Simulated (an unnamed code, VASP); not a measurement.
Two plane-wave programs on Ti2SiGe2

```xyz
5
Lattice="4.5798 0.0000 0.0000 -2.2899 3.9662 0.0000 0.0000 0.0000 6.8789" Properties=species:S:1:pos:R:3 pbc="T T T"
Ti    0.0000    0.0000    5.8839
Ti    0.0000    0.0000    0.9950
Si    0.0000    0.0000    3.4395
Ge    0.0000    2.6441    3.4395
Ge    2.2899    1.3221    3.4395
```

Alike in both runs: task relaxation of cell and atoms; functional PBE; k mesh 12 × 12 × 6; occupations gaussian, width 0.1 eV; no spin polarisation.

|  | VASP | unnamed code |
| --- | --- | --- |
| version | VASP 6.6.1 | unnamed code |
| potentials or method | VASP PAW PBE potentials, release 64 (Ti_sv, Si, Ge_d) | scalar-relativistic, plane waves, PAW |
| plane-wave cutoff (eV) | 600 | 420 |
| valence electrons in the cell | 56 | 56 |

```tsv
	VASP	unnamed code	unnamed code less VASP
gap on the k mesh at the Fermi level, each at its own relaxed structure (eV)	none	none	-
relaxed volume (Å³/atom)	25.23	25.21	-0.014
relaxed length of the cell vector where the two differ most in proportion (Å)	6.898	6.871	-0.0267
```

A gap of «none» marks a metal or a gap that the smearing closes.

Time and hardware:

|  | VASP | unnamed code |
| --- | --- | --- |
| wall time | not given | 81 s |
| run on | 1 core | 1 thread |
| processor | Intel Xeon Platinum 8259CL (Skylake/Cascade Lake) | Arm Neoverse V2 |
| launch command | `mpirun -np 1 vasp_std > vasp.out` | `dft run input.yaml --threads 1 --pin off --max-ram 2560MiB --backend cpu --events-out ev --progress --plain --runs-dir out` |

Each run was timed once on a shared host, so it is rough. The unnamed code's time covers its whole relaxation, of 5 steps. The unnamed code was a development build. These times show the scale of the cost.
